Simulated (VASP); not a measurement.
Here is a VASP 6.6.1 calculation.

POSCAR

```
Au
1.0
    2.9000000000      0.0000000000      0.0000000000
   -1.4500000000      2.5114736710      0.0000000000
    0.0000000000      0.0000000000      4.8800000000
Au
2
Direct
    0.3333333333      0.6666666667      0.7500000000
    0.6666666667      0.3333333333      0.2500000000
```

INCAR.step1

```
SYSTEM = Au
ALGO = Normal
EDIFF = 1E-5
ENCUT = 440
GGA = PE
GGA_COMPAT = .False.
ISMEAR = -1
LASPH = .True.
LCHARG = .False.
LREAL = .False.
LWAVE = .True.
NBANDS = 26
NELM = 120
PREC = Accurate
SIGMA = 0.05
```

Contents of INCAR.step2:

```
SYSTEM = Au
ALGO = Normal
EDIFF = 1E-8
ENCUT = 440
GGA_COMPAT = .False.
ISIF = 2
ISMEAR = -1
ISTART = 1
LASPH = .True.
LCHARG = .False.
LEFG = .True.
LMIXTAU = .True.
LREAL = .False.
LWAVE = .False.
METAGGA = R2SCAN
NBANDS = 26
NELM = 120
PREC = Accurate
SIGMA = 0.05
```

The input KPOINTS:

```
k-points
0
Gamma
  18 18 10
  0 0 0
```

Potentials or basis: VASP PAW PBE potentials, release 64 (Au_sv_GW).

Command:

```bash
$ cat potpaw_PBE.64/Au_sv_GW/POTCAR > POTCAR
$ cp INCAR.step1 INCAR
$ mpirun -np 1 vasp_std > vasp.out
$ cp INCAR.step2 INCAR
$ mpirun -np 1 vasp_std > vasp.out
```

(1) Estimate the band gap on the k mesh.

(2) Estimate the pressure.

## Answers

(1) zero (bands 19 and 20 overlap by 7.12 eV).

(2) -5.7 GPa.

Caveat: the cell stands under tension; without QUAD_EFG the Cq values of the log hold for a quadrupole moment of 1 mb, not for the nuclei; the PAW data sets were made with another functional, which shifts forces and pressure a little; spin-orbit coupling is left out, which moves the levels of the heavy elements.

Cost: the VASP run behind this (2 atoms in its input) took 9.5 min of wall time on one MPI rank of Intel Xeon Platinum 8488C (Sapphire Rapids). The host was shared, so the time is rough.
